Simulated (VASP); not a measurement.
A run of VASP 6.6.1 is set up as follows.

INCAR

```
SYSTEM = Hg
PREC = Accurate
ENCUT = 520
EDIFF = 1E-6
ISMEAR = -1
SIGMA = 0.1
LREAL = .False.
LASPH = .True.
NELM = 60
ALGO = Normal
ISIF = 2
LWAVE = .False.
LCHARG = .True.
GGA = CA
LELF = .True.
LVHAR = .True.
NBANDS = 25
```

Contents of KPOINTS:

```
regular mesh
0
Gamma
  7 7 10
  0 0 0
```

POSCAR

```
Hg
1.0
    5.1673884352      0.0000000000      0.0000000000
   -2.5836942176      4.4750896561      0.0000000000
    0.0000000000      0.0000000000      2.9445687242
Hg
3
Direct
    0.0000000000      0.0000000000      0.0000000000
    0.3333333333      0.6666666667      0.5000000000
    0.6666666667      0.3333333333      0.5000000000
```

Potentials or basis: VASP PAW LDA potentials, release 64 (Hg).

The run is started by

```bash
$ cat potpaw_LDA.64/Hg/POTCAR > POTCAR
$ mpirun -np 1 vasp_std > vasp.out
```

Question: What does it give for the pressure?

Answer: 0.6 GPa.

Question: Predict the band gap on the k mesh.

Answer: Zero (bands 18 and 19 overlap by 5.04 eV).

Stress tensor (GPa, compression positive):
```
0.52 0.00 0.00
0.00 0.52 0.00
0.00 0.00 0.78
```

Caveat: spin-orbit coupling is left out, which moves the levels of the heavy elements.

The LDA single point behind this (3 atoms in its input) took 22 s of wall time on one MPI rank of Intel Xeon 6975P-C (Granite Rapids). The host was shared with other jobs.
